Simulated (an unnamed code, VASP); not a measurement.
# CuO: VASP beside the unnamed code

```
CELL_PARAMETERS angstrom
2.87950 0.00000 0.00000
0.03907 2.87928 0.00000
0.01750 0.01724 5.17634
ATOMIC_POSITIONS crystal
Cu 0.00000 0.50000 0.00000
Cu 0.50000 0.00000 0.50000
O 0.99842 0.00167 0.74989
O 0.00158 0.99833 0.25011
```

Alike in both runs: functional PBEsol; k mesh 9 × 9 × 5; occupations fermi-dirac, width 0.05 eV; no spin polarisation.

```csv
,VASP,unnamed code
version,VASP 6.6.1,unnamed code
potentials or method,"VASP PAW PBE potentials, release 64 (Cu_sv_GW, O_h)",unnamed-code PAW
plane-wave cutoff (eV),1340,420
valence electrons in the cell,50,50
task,single point,band structure
```

|  | VASP | unnamed code | unnamed code less VASP |
| --- | --- | --- | --- |
| gap on the k mesh at the Fermi level (eV) | none | none | - |
| pressure (GPa) | -2.2 | -2.0 | +0.15 |
| traceless stress, the component that is largest in VASP (GPa) | -2.57 | -2.63 | -0.052 |
| rms of the force components (eV/Å) | 0.005 | 0.005 | -0.0001 |

VASP's potentials were made for PBE, not for PBEsol. Atom by atom the forces differ by 0.000 eV/Å (rms over components). A gap of «none» marks a metal or a gap that the smearing closes. With one functional, cell and mesh, what is left measures potentials, basis and numerics.

Run times:

- unnamed code: 16 s of wall time on 1 thread of an Intel Xeon at 2.3 GHz, started by `dft run input.yaml --threads 1 --pin off --max-ram 3584MiB --backend cpu --events-out ev --progress --plain --runs-dir out`.

Each run was timed once on a host shared with other jobs, which can slow it. A run may also have computed things that aren't shown. The unnamed code was a development build.
